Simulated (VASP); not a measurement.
A run of VASP 6.6.1 is set up as follows.

Contents of INCAR:

```
PREC = Accurate
ENCUT = 520
EDIFF = 1E-8
ISMEAR = -1
SIGMA = 0.15
LREAL = F
LASPH = T
NELM = 60
ALGO = Fast
ISIF = 2
LWAVE = F
LCHARG = F
GGA = PE
IBRION = 8
NSW = 1
```

KPOINTS

```
Automatic mesh
0
Gamma
  20 20 20
```

File POSCAR:

```
AlCo
1.0
    2.8541838283      0.0000000000      0.0000000000
    0.0000000000      2.8541838283      0.0000000000
    0.0000000000      0.0000000000      2.8541838283
Al Co
1 1
Direct
    0.0000000000      0.0000000000      0.0000000000
    0.5000000000      0.5000000000      0.5000000000
```

Potentials or basis: VASP PAW PBE potentials, release 64 (Al, Co).

Launch:

```sh
$ cat potpaw_PBE.64/Al/POTCAR potpaw_PBE.64/Co/POTCAR > POTCAR
$ mpirun -np 1 vasp_std > vasp.out
```

**Question.** What does it give for the highest phonon frequency at Γ?

**Answer.** 326 cm⁻¹.

Phonon frequencies in cm⁻¹ (negative: imaginary):
| q point | frequencies |
| --- | --- |
| (0.000, 0.000, 0.000) | 0 0 0 326 326 326 |

Caveat: the run has no spin polarisation. Spin polarisation is off, so any magnetic state and its effect on volume and gap are missing.

Time and hardware: the PBE phonon run behind this needed 5.4 min of wall time on one MPI rank of Intel Xeon 8259CL. The host was shared with other jobs.
